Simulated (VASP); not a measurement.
# InGa3N4 (P-4m2) in VASP: single point with PBE

Aim: the single point of InGa3N4 with PBE.

All numbers are computed with VASP 6.6.1; they aren't measurements. Logs are shortened: lines on timing, memory, paths and dates and some standing lists are left out, and cuts for length are marked.

## Step 1: The cell of the first run

Symmetry: P-4m2, No. 115, tetragonal system. The conventional cell has a = 3.294 Å, b = 3.294 Å, c = 9.398 Å, α = 90.00°, β = 90.00°, γ = 90.00°. Within 2.8 Å of In (site symmetry -4m2) lie 4 N at 2.15 Å. Ga (site symmetry 2mm) has 4 N at 1.98 to 1.99 Å within 2.6 Å. Ga (site symmetry -4m2) has 4 N at 1.98 Å within 2.6 Å. N (site symmetry 2mm) has 2 Ga at 1.98 Å and 2 In at 2.15 Å within 2.6 Å. Within 2.6 Å of N (site symmetry 2mm) lie 4 Ga at 1.98 to 1.99 Å.

## Step 2: Single point, PBE

File INCAR:

```
PREC = Accurate
ENCUT = 520
EDIFF = 1E-6
ISMEAR = 0
SIGMA = 0.1
LREAL = F
LASPH = T
NELM = 60
ALGO = Normal
ISIF = 2
LWAVE = F
LCHARG = T
GGA = PE
LELF = T
LVHAR = T
NBANDS = 46
```

File KPOINTS:

```
regular mesh
0
Gamma
  6 6 2
```

File POSCAR:

```
InGa3N4
1.0
    3.2941060000      0.0000000000      0.0000000000
    0.0000000000      3.2941060000      0.0000000000
    0.0000000000      0.0000000000      9.3975081000
In Ga N
1 3 4
Direct
    0.0000000000      0.0000000000      0.0000000000
    0.5000000000      0.5000000000      0.2640550000
    0.0000000000      0.0000000000      0.5000000000
    0.5000000000      0.5000000000      0.7359450000
    0.5000000000      0.0000000000      0.1474250000
    0.0000000000      0.5000000000      0.3821530000
    0.5000000000      0.0000000000      0.6178470000
    0.0000000000      0.5000000000      0.8525750000
```

Potentials or basis: VASP PAW PBE potentials, release 64 (In_d, Ga_d, N).

The run is started by

```
> cat potpaw_PBE.64/In_d/POTCAR potpaw_PBE.64/Ga_d/POTCAR potpaw_PBE.64/N/POTCAR > POTCAR
> mpirun -np 1 vasp_std > vasp.out
```

OUTCAR:

```text
PREC = Accurate
   ENCUT = 520
   EDIFF = 1E-6
   ISMEAR = 0
   LREAL = F
   LASPH = T
   NELM = 60
   ISIF = 2
   GGA = PE

 ion  position               nearest neighbor table
   1  0.000  0.000  0.000-   5 2.15   8 2.15   8 2.15   5 2.15   2 3.40   4 3.40   2 3.40   2 3.40
                             4 3.40   4 3.40   2 3.40   4 3.40
   2  0.500  0.500  0.264-   5 1.98   5 1.98   6 1.99   6 1.99   1 3.40   1 3.40   1 3.40   1 3.40

   3  0.000  0.000  0.500-   6 1.98   7 1.98   6 1.98   7 1.98
   4  0.500  0.500  0.736-   8 1.98   8 1.98   7 1.99   7 1.99   1 3.40   1 3.40   1 3.40   1 3.40

   5  0.500  0.000  0.147-   2 1.98   2 1.98   1 2.15   1 2.15
   6  0.000  0.500  0.382-   3 1.98   3 1.98   2 1.99   2 1.99
   7  0.500  0.000  0.618-   3 1.98   3 1.98   4 1.99   4 1.99
   8  0.000  0.500  0.853-   4 1.98   4 1.98   1 2.15   1 2.15

  LATTYP: Found a simple tetragonal cell.
 ALAT       =     3.2941060000
 C/A-ratio  =     2.8528250457

  Lattice vectors:

 A1 = (   3.2941060000,   0.0000000000,   0.0000000000)
 A2 = (   0.0000000000,   3.2941060000,   0.0000000000)
 A3 = (   0.0000000000,   0.0000000000,   9.3975081000)

Analysis of symmetry for initial positions (statically):
=====================================================================
 Subroutine PRICEL returns:
 Original cell was already a primitive cell.

 Routine SETGRP: Setting up the symmetry group for a
 simple tetragonal supercell.

 Subroutine GETGRP returns: Found  8 space group operations
 (whereof  8 operations were pure point group operations)
 out of a pool of 16 trial point group operations.

The static configuration has the point symmetry D_2d.

Analysis of symmetry for dynamics (positions and initial velocities):
=====================================================================
 Subroutine PRICEL returns:
 Original cell was already a primitive cell.

 Routine SETGRP: Setting up the symmetry group for a
 simple tetragonal supercell.

 Subroutine GETGRP returns: Found  8 space group operations
 (whereof  8 operations were pure point group operations)
 out of a pool of 16 trial point group operations.

The dynamic configuration has the point symmetry D_2d.

 Subroutine INISYM returns: Found  8 space group operations
 (whereof  8 operations are pure point group operations),
 and found     1 'primitive' translations

----------------------------------------------------------------------------------------

                                     Primitive cell

[... 103 lines left out ...]
   ISIF   =      2    stress and relaxation
   ISYM   =      2    0-nonsym 1-usesym 2-fastsym
   POTIM  = 0.5000    time-step for ionic-motion
   TEBEG  =    0.0;   TEEND  =   0.0 temperature during run
   PSTRESS=    0.0 pullay stress
   NELECT =      72.0000    total number of electrons
   NUPDOWN=      -1.0000    fix difference up-down
   EMIN   =  10.00;   EMAX   =-10.00  energy-range for DOS
   EFERMI =   0.00;   METHOD = LEGACY
   ISMEAR =     0;   SIGMA  =   0.10  broadening in eV -4-tet -1-fermi 0-gaus
   EFERMI_NEDOS =   21; number of points for ismear=-14 and -15
   IALGO  =     38    algorithm
   IMIX   =      4    mixing-type and parameters
     AMIX     =   0.40;   BMIX     =  1.00
     AMIX_MAG =   1.60;   BMIX_MAG =  1.00
  volume/ion in A,a.u.               =      12.75        86.02
  Fermi-wavevector in a.u.,A,eV,Ry     =   1.457772  2.754790 28.913745  2.125100
  Thomas-Fermi vector in A             =   2.574535
   LORBIT       =      0    0 simple, 1 ext, 2 COOP (PROOUT), +10 PAW based schemes
   GGA     = PE    functional components
   LHFCALC =     F    Hartree Fock is set to
   AEXX    =    0.0000 exact exchange contribution
   IVDW    =     0    specifies the selected vdW correction
   LEPSILON=     F    determine dielectric tensor
   LRPA    =     F    only Hartree local field effects (RPA)
 non-spin polarized calculation
 Gauss-broadening in eV      SIGMA  =   0.10
  energy-cutoff  :      520.00
  volume of cell :      101.97
 maximum number of plane-waves:      2768
   NGX = 13   NGY = 13   NGZ = 35

 number of electron      72.0000052 magnetization

 Free energy of the ion-electron system (eV)
  ---------------------------------------------------
  ext. energy  EPLUGINS =         0.00000000
  ---------------------------------------------------
  free energy    TOTEN  =       -46.86251051 eV

  energy without entropy =      -46.86251050  energy(sigma->0) =      -46.86251051

 E-fermi :   5.8615     XC(G=0): -11.2676

 val. band max:        5.4895767757   @ k =   0.0000   0.0000   0.0000
 cond. band min:       6.2242298464   @ k =   0.0000   0.0000   0.0000
 fundamental gap:      0.7346530707
 Fermi energy:         5.8614918073

 k-point     1 :       0.0000    0.0000    0.0000
  band No.  band energies     occupation
      1      -9.9842      2.00000
      2      -9.5832      2.00000
      3      -9.3396      2.00000
      4      -9.3007      2.00000
      5      -8.0593      2.00000
      6      -8.0324      2.00000
[... 969 lines left out ...]
     45      14.9297      0.00000
     46      15.6946      0.00000

------------------------ aborting loop because EDIFF is reached ----------------------------------------

  FORCE on cell =-STRESS in cart. coord.  units (eV):
  Direction    XX          YY          ZZ          XY          YZ          ZX
  --------------------------------------------------------------------------------------
  -------------------------------------------------------------------------------------
  Total        0.1022826      0.1022826      0.0877731      0.0000000     -0.0000000      0.0000000
  in kB        1.6070322      1.6070322      1.3790630      0.0000000     -0.0000000      0.0000000
  external PRESSURE =       1.5310425 kB  Pullay stress =       0.0000000 kB

 VOLUME and BASIS-vectors are now :
 -----------------------------------------------------------------------------
  energy-cutoff  :      520.00
  volume of cell :      101.97
      direct lattice vectors                 reciprocal lattice vectors
     3.294106000  0.000000000  0.000000000     0.303572502  0.000000000  0.000000000
     0.000000000  3.294106000  0.000000000     0.000000000  0.303572502  0.000000000
     0.000000000  0.000000000  9.397508100     0.000000000  0.000000000  0.106411188

 POSITION                                       TOTAL-FORCE (eV/Angst)
 -----------------------------------------------------------------------------------
      0.00000      0.00000      0.00000        -0.000000     -0.000000      0.000000
      1.64705      1.64705      2.48146        -0.000000     -0.000000     -0.002911
      0.00000      0.00000      4.69875        -0.000000     -0.000000      0.000000
      1.64705      1.64705      6.91605        -0.000000      0.000000      0.002911
      1.64705      0.00000      1.38543         0.000000     -0.000000      0.011584
      0.00000      1.64705      3.59129         0.000000     -0.000000      0.000464
      1.64705      0.00000      5.80622        -0.000000     -0.000000     -0.000464
      0.00000      1.64705      8.01208        -0.000000     -0.000000     -0.011584
 -----------------------------------------------------------------------------------
    total drift:                                0.000000      0.000000      0.000000

  FREE ENERGIE OF THE ION-ELECTRON SYSTEM (eV)
  ---------------------------------------------------
  free  energy   TOTEN  =       -46.8625105069 eV

  energy  without entropy=      -46.8625105039  energy(sigma->0) =      -46.86251051
```

OSZICAR:

```text
N       E                     dE             d eps       ncg     rms          rms(c)
DAV:   1     0.818929984202E+03    0.81893E+03   -0.32622E+04  1998   0.269E+03
DAV:   2     0.112711906974E+03   -0.70622E+03   -0.67168E+03  1926   0.695E+02
DAV:   3    -0.411787420491E+02   -0.15389E+03   -0.14874E+03  2074   0.233E+02
DAV:   4    -0.546065944905E+02   -0.13428E+02   -0.13285E+02  2410   0.691E+01
DAV:   5    -0.550436715787E+02   -0.43708E+00   -0.43602E+00  2576   0.134E+01    0.166E+01
DAV:   6    -0.465960246024E+02    0.84476E+01   -0.26649E+01  3460   0.553E+01    0.839E+00
DAV:   7    -0.469203727010E+02   -0.32435E+00   -0.43113E+00  2062   0.122E+01    0.412E+00
DAV:   8    -0.468724578894E+02    0.47915E-01   -0.23934E-01  2882   0.509E+00    0.212E+00
DAV:   9    -0.468613840222E+02    0.11074E-01   -0.73342E-02  2906   0.490E+00    0.350E-01
DAV:  10    -0.468615859552E+02   -0.20193E-03   -0.11629E-02  2474   0.153E+00    0.246E-01
DAV:  11    -0.468623556335E+02   -0.76968E-03   -0.42254E-03  2912   0.603E-01    0.138E-01
DAV:  12    -0.468624666894E+02   -0.11106E-03   -0.66782E-04  2988   0.448E-01    0.521E-02
DAV:  13    -0.468625111885E+02   -0.44499E-04   -0.27802E-04  2086   0.134E-01    0.183E-02
DAV:  14    -0.468625114117E+02   -0.22319E-06   -0.34341E-05  2754   0.540E-02    0.156E-02
DAV:  15    -0.468625103493E+02    0.10624E-05   -0.37484E-06  2106   0.666E-02    0.635E-03
DAV:  16    -0.468625105069E+02   -0.15761E-06   -0.33790E-06  1824   0.211E-02
   1 F= -.46862511E+02 E0= -.46862511E+02  d E =-.306573E-08
```

stdout:

```text
POSCAR found type information on POSCAR InGaN
 POSCAR found :  3 types and       8 ions
 scaLAPACK will be used
 LDA part: xc-table for (Slater+PW92), standard interpolation
 POSCAR, INCAR and KPOINTS ok, starting setup
 FFT: planning ... GRIDC
 FFT: planning ... GRID_SOFT
 FFT: planning ... GRID
 WAVECAR not read
 entering main loop
```

It took 72 s on 1 thread of Intel Xeon Platinum 8488C (Sapphire Rapids), shared host; peak memory 0.23 GiB.

What came out:

| Quantity | Value |
| --- | --- |
| Free energy | -46.8625 eV |
| Pressure | 0.2 GPa |
| Largest force | 0.012 eV/Å |
| Band gap on the k mesh | 0.73 eV, direct |

Forces in eV/Å, atoms in the order of the input:
```
In   0.000  0.000  0.000
Ga   0.000  0.000 -0.003
Ga   0.000  0.000  0.000
Ga   0.000  0.000  0.003
N    0.000  0.000  0.012
N    0.000  0.000  0.000
N    0.000  0.000  0.000
N    0.000  0.000 -0.012
```

Levels at points of the mesh, in eV from the valence-band top:
| k point | band 34 | band 35 | band 36 | band 37 | band 38 | band 39 |
| --- | --- | --- | --- | --- | --- | --- |
| (0.00, 0.00, 0.00) | -0.20 | 0.00 | 0.00 | 0.73 | 3.24 | 3.88 |
| (0.50, 0.00, 0.00) | -0.98 | -0.94 | -0.39 | 3.59 | 3.78 | 5.47 |
| (0.50, 0.50, 0.00) | -2.53 | -2.53 | -2.33 | 3.12 | 3.12 | 5.88 |
| (0.00, 0.00, 0.50) | -0.64 | -0.27 | -0.27 | 2.13 | 2.55 | 3.61 |
| (0.50, 0.00, 0.50) | -1.21 | -1.19 | -0.40 | 4.12 | 4.26 | 4.85 |
| (0.50, 0.50, 0.50) | -2.93 | -2.86 | -2.71 | 4.03 | 4.03 | 4.52 |

Caveat: spin-orbit coupling is left out, which moves the levels of the heavy elements.
